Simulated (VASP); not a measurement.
# SiC (P1) in VASP: single point with PBE

Aim: the single point of SiC with PBE.

Program: VASP 6.6.1. These are calculated values, not measurements. Logs are shortened: lines on timing, memory, paths and dates and some standing lists are left out, and cuts for length are marked.

### 1 The cell of the first run

The typed cell holds 8 atoms: a = 3.076 Å, b = 3.076 Å, c = 10.071 Å, α = 90.00°, β = 90.00°, γ = 120.00°.

### 2 Single point, PBE (atoms moved at random)

INCAR reads:

```
SYSTEM = SiC
ALGO = Normal ; EDIFF = 1E-6
ENCUT = 520 ; GGA = PE
ISIF = 2 ; ISMEAR = 0
LASPH = .True. ; LCHARG = .True.
LELF = .True. ; LREAL = .False.
LVHAR = .True. ; LWAVE = .False.
NBANDS = 26 ; NELM = 100
PREC = Accurate ; SIGMA = 0.05
```

KPOINTS reads:

```
k-points
0
Gamma
  12 12 4
  0 0 0
```

POSCAR reads:

```
SiC
1.0
    3.0756941497      0.0000000000      0.0000000000
   -1.5378470748      2.6636292679      0.0000000000
    0.0000000000      0.0000000000     10.0706464800
Si C
4 4
Direct
    0.7559732075      0.3464577833      0.9348296822
    0.2728132803      0.6774309889      0.4255390050
   -0.0844619088     -0.0713313623      0.6687557100
    0.1706151943      0.1114251275      0.2029202315
    0.6076101285      0.2696355926      0.7636058987
    0.2858878414      0.6265050020      0.2658344960
   -0.0055911747      0.0813154768      0.4850702329
   -0.0028465684     -0.0414386088      0.0054427437
```

Potentials or basis: VASP PAW PBE potentials, release 64 (Si, C).

On the command line:

```
> cat potpaw_PBE.64/Si/POTCAR potpaw_PBE.64/C/POTCAR > POTCAR
> mpirun -np 1 vasp_std > vasp.out
```

OUTCAR:

```text
SYSTEM = SiC
   EDIFF = 1E-6
   ENCUT = 520
   GGA = PE
   ISIF = 2
   ISMEAR = 0
   LASPH = .True.
   LREAL = .False.
   NELM = 100
   PREC = Accurate

 ion  position               nearest neighbor table
   1  0.756  0.346  0.935-   5 1.77   8 1.79   8 1.83   8 2.14   3 3.11   3 3.12   4 3.12
   2  0.273  0.677  0.426-   6 1.62   7 1.70   7 1.92   7 2.02   4 2.71   4 2.76   3 2.94   3 3.00

   3  0.916  0.929  0.669-   7 1.89   5 1.98   5 2.00   5 2.08   2 2.94   2 3.00   1 3.11   1 3.12

   4  0.171  0.111  0.203-   6 1.57   6 1.81   8 2.05   6 2.44   2 2.71   2 2.76   1 3.12
   5  0.608  0.270  0.764-   1 1.77   3 1.98   3 2.00   3 2.08
   6  0.286  0.627  0.266-   4 1.57   2 1.62   4 1.81   4 2.44
   7  0.994  0.081  0.485-   2 1.70   3 1.89   2 1.92   2 2.02
   8  0.997  0.959  0.005-   1 1.79   1 1.83   4 2.05   1 2.14

  LATTYP: Found a hexagonal cell.
 ALAT       =     3.0756941497
 C/A-ratio  =     3.2742678530

  Lattice vectors:

 A1 = (   3.0756941497,   0.0000000000,   0.0000000000)
 A2 = (  -1.5378470748,   2.6636292679,   0.0000000000)
 A3 = (   0.0000000000,   0.0000000000,  10.0706464800)

Analysis of symmetry for initial positions (statically):
=====================================================================
 Subroutine PRICEL returns:
 Original cell was already a primitive cell.

 Routine SETGRP: Setting up the symmetry group for a
 hexagonal supercell.

 Subroutine GETGRP returns: Found  1 space group operations
 (whereof  1 operations were pure point group operations)
 out of a pool of 24 trial point group operations.

The static configuration has the point symmetry C_1 .

Analysis of symmetry for dynamics (positions and initial velocities):
=====================================================================
 Subroutine PRICEL returns:
 Original cell was already a primitive cell.

 Routine SETGRP: Setting up the symmetry group for a
 hexagonal supercell.

 Subroutine GETGRP returns: Found  1 space group operations
 (whereof  1 operations were pure point group operations)
 out of a pool of 24 trial point group operations.

The dynamic configuration has the point symmetry C_1 .

 Subroutine INISYM returns: Found  1 space group operations
 (whereof  1 operations are pure point group operations),
 and found     1 'primitive' translations

----------------------------------------------------------------------------------------
[... 110 lines left out ...]
   NFREE  =      0    steps in history (QN), initial steepest desc. (CG)
   ISIF   =      2    stress and relaxation
   ISYM   =      2    0-nonsym 1-usesym 2-fastsym
   POTIM  = 0.5000    time-step for ionic-motion
   TEBEG  =    0.0;   TEEND  =   0.0 temperature during run
   PSTRESS=    0.0 pullay stress
   NELECT =      32.0000    total number of electrons
   NUPDOWN=      -1.0000    fix difference up-down
   EMIN   =  10.00;   EMAX   =-10.00  energy-range for DOS
   EFERMI =   0.00;   METHOD = LEGACY
   ISMEAR =     0;   SIGMA  =   0.05  broadening in eV -4-tet -1-fermi 0-gaus
   EFERMI_NEDOS =   21; number of points for ismear=-14 and -15
   IALGO  =     38    algorithm
   IMIX   =      4    mixing-type and parameters
     AMIX     =   0.40;   BMIX     =  1.00
     AMIX_MAG =   1.60;   BMIX_MAG =  1.00
  volume/ion in A,a.u.               =      10.31        69.60
  Fermi-wavevector in a.u.,A,eV,Ry     =   1.193897  2.256138 19.393597  1.425389
  Thomas-Fermi vector in A             =   2.329900
   LORBIT       =      0    0 simple, 1 ext, 2 COOP (PROOUT), +10 PAW based schemes
   GGA     = PE    functional components
   LHFCALC =     F    Hartree Fock is set to
   AEXX    =    0.0000 exact exchange contribution
   IVDW    =     0    specifies the selected vdW correction
   LEPSILON=     F    determine dielectric tensor
   LRPA    =     F    only Hartree local field effects (RPA)
 non-spin polarized calculation
 Gauss-broadening in eV      SIGMA  =   0.05
  energy-cutoff  :      520.00
  volume of cell :       82.50
 maximum number of plane-waves:      2248
   NGX = 11   NGY = 11   NGZ = 37

 number of electron      31.9999998 magnetization

 Free energy of the ion-electron system (eV)
  ---------------------------------------------------
  ext. energy  EPLUGINS =         0.00000000
  ---------------------------------------------------
  free energy    TOTEN  =       -54.92908535 eV

  energy without entropy =      -54.92886899  energy(sigma->0) =      -54.92897717

 E-fermi :   9.7645     XC(G=0): -11.3802

 val. band max:        9.7408813441   @ k =   0.0000   0.0000   0.0000
 cond. band min:       9.7731683926   @ k =   0.5000   0.0000   0.0000
 fundamental gap:      0.0322870485
 Fermi energy:         9.7645305963

 k-point     1 :       0.0000    0.0000    0.0000
  band No.  band energies     occupation
      1      -8.1185      2.00000
      2      -6.0174      2.00000
      3      -5.8868      2.00000
      4      -3.4324      2.00000
      5      -0.7931      2.00000
      6       3.1194      2.00000
[... 685 lines left out ...]
     25      16.0710      0.00000
     26      16.5685      0.00000

 [... further k-points ...]

------------------------ aborting loop because EDIFF is reached ----------------------------------------

  FORCE on cell =-STRESS in cart. coord.  units (eV):
  Direction    XX          YY          ZZ          XY          YZ          ZX
  --------------------------------------------------------------------------------------
  -------------------------------------------------------------------------------------
  Total        2.0892680     13.4316777     12.9994738     -3.3873125      1.6037814     -2.2347264
  in kB       40.5723786    260.8354216    252.4422723    -65.7796530     31.1445091    -43.3970953
  external PRESSURE =     184.6166908 kB  Pullay stress =       0.0000000 kB

 VOLUME and BASIS-vectors are now :
 -----------------------------------------------------------------------------
  energy-cutoff  :      520.00
  volume of cell :       82.50
      direct lattice vectors                 reciprocal lattice vectors
     3.075694150  0.000000000  0.000000000     0.325129857  0.187713811  0.000000000
    -1.537847075  2.663629268  0.000000000     0.000000000  0.375427621  0.000000000
     0.000000000  0.000000000 10.070646480     0.000000000  0.000000000  0.099298491

 POSITION                                       TOTAL-FORCE (eV/Angst)
 -----------------------------------------------------------------------------------
      1.79234      0.92284      9.41434        -1.839313     -1.866611      2.183679
     -0.20270      1.80443      4.28545         0.509549      4.430070      5.772764
      1.38776      2.47363      6.73480         0.573260      1.075064      4.322870
      0.35341      0.29680      2.04354         0.138799     -8.055301     -7.014295
      1.45416      0.71821      7.69001        -0.225537      0.068378     -6.181334
     -0.08417      1.66878      2.67713        -0.870948      6.983617     -3.455744
      2.93345      0.21659      4.88497        -0.296619     -5.309274      2.601858
      1.59282      2.55325      0.05481         2.010809      2.674056      1.770203
 -----------------------------------------------------------------------------------
    total drift:                               -0.000116     -0.000172      0.000032

  FREE ENERGIE OF THE ION-ELECTRON SYSTEM (eV)
  ---------------------------------------------------
  free  energy   TOTEN  =       -54.9290853458 eV

  energy  without entropy=      -54.9288689854  energy(sigma->0) =      -54.92897717
```

stdout:

```text
POSCAR found type information on POSCAR SiC
 POSCAR found :  2 types and       8 ions
 scaLAPACK will be used
 LDA part: xc-table for (Slater+PW92), standard interpolation
 POSCAR, INCAR and KPOINTS ok, starting setup
 FFT: planning ... GRIDC
 FFT: planning ... GRID_SOFT
 FFT: planning ... GRID
 WAVECAR not read
 entering main loop
```

Run time: 7.2 min. Hardware: 1 thread of Intel Xeon Platinum 8488C (Sapphire Rapids), shared host; peak memory 0.54 GiB.

What came out:

- Free energy: -54.9291 eV
- Pressure: 18.5 GPa
- Largest force: 10.682 eV/Å
- Band gap on the k mesh: 0.03 eV (least direct gap 1.59 eV)

Forces on the atoms (eV/Å):
```
Si  -1.839 -1.867  2.184
Si   0.510  4.430  5.773
Si   0.573  1.075  4.323
Si   0.139 -8.055 -7.014
C   -0.226  0.068 -6.181
C   -0.871  6.984 -3.456
C   -0.297 -5.309  2.602
C    2.011  2.674  1.770
```

Stress tensor (GPa, compression positive):
```
 4.06 -6.58 -4.34
-6.58 26.08  3.11
-4.34  3.11 25.24
```

Caveat: the cell differs from its parent crystal (atoms moved at random); the stress differs along the axes, from 4 to 26 GPa; semilocal functionals underestimate gaps, and a narrow one can read as zero; forces of over 1 eV/Å act on the atoms, so gaps and moduli don't describe the material at rest. A k mesh can miss the band edges.
